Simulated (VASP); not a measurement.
Runs of VASP 6.6.1 on TiAl3. The structure is that of space group Pm-3m (No. 221), or close to it. The cells are those of the table. 

| task | level | potentials or basis | cell | gap on the mesh (eV) | pressure (GPa) | relaxed volume (Å³/atom) |
| --- | --- | --- | --- | --- | --- | --- |
| single point | BLYP+D3(BJ) | VASP PAW PBE potentials, release 64 (Ti_sv, Al) | a = 3.881 Å, 4 atoms | none | 0.2 | - |
| relaxation of cell and atoms | BLYP+D3(BJ) | VASP PAW PBE potentials, release 64 (Ti_sv, Al) | relaxed from a = 3.956 Å, 4 atoms | none | 0.0 | (a) |
| relaxation of cell and atoms | PBEsol+D3(BJ) | VASP PAW PBE potentials, release 64 (Ti_sv, Al) | relaxed from a = 3.956 Å, 4 atoms | none | 0.0 | (b) |
| single point | PBEsol+D3(BJ) | VASP PAW PBE potentials, release 64 (Ti_sv, Al) | a = 3.899 Å, 4 atoms | none | 0.0 | - |
| single point | LDA | VASP PAW LDA potentials, release 64 (Ti_sv, Al) | a = 3.912 Å, 4 atoms | none | 0.1 | - |
| relaxation of cell and atoms | LDA | VASP PAW LDA potentials, release 64 (Ti_sv, Al) | relaxed from a = 3.956 Å, 4 atoms | none | 0.0 | 14.99 |

Alike in all rows: no spin polarisation; k mesh 6 × 6 × 6; cutoff (eV) 500; smearing gaussian 0.3 eV.

Question: Estimate the missing entries.

Answer: (a) 14.65; (b) 14.83.

Caveats: so wide a smearing shifts energies and pressures; the PAW data sets were made with another functional, which shifts forces and pressure a little (at least some runs); the dispersion term is far too large for a dense solid, which distorts pressure and volume (at least some runs).

A gap of «none» marks levels without a gap at the run's occupations.

Wall-clock times with 4 atoms in the input: PBEsol+D3(BJ) single point, 20 s; LDA single point, 23 s; BLYP+D3(BJ) single point, 33 s; LDA cell relaxation, 54 s; PBEsol+D3(BJ) cell relaxation, 66 s; BLYP+D3(BJ) cell relaxation, 1.7 min. They ran on one MPI rank of Intel Xeon Platinum 8488C (Sapphire Rapids). Launch command: `mpirun -np 1 vasp_std > vasp.out`. The times give a sense of scale, and aren't a controlled comparison. The hosts were shared with other jobs, which can slow a run.
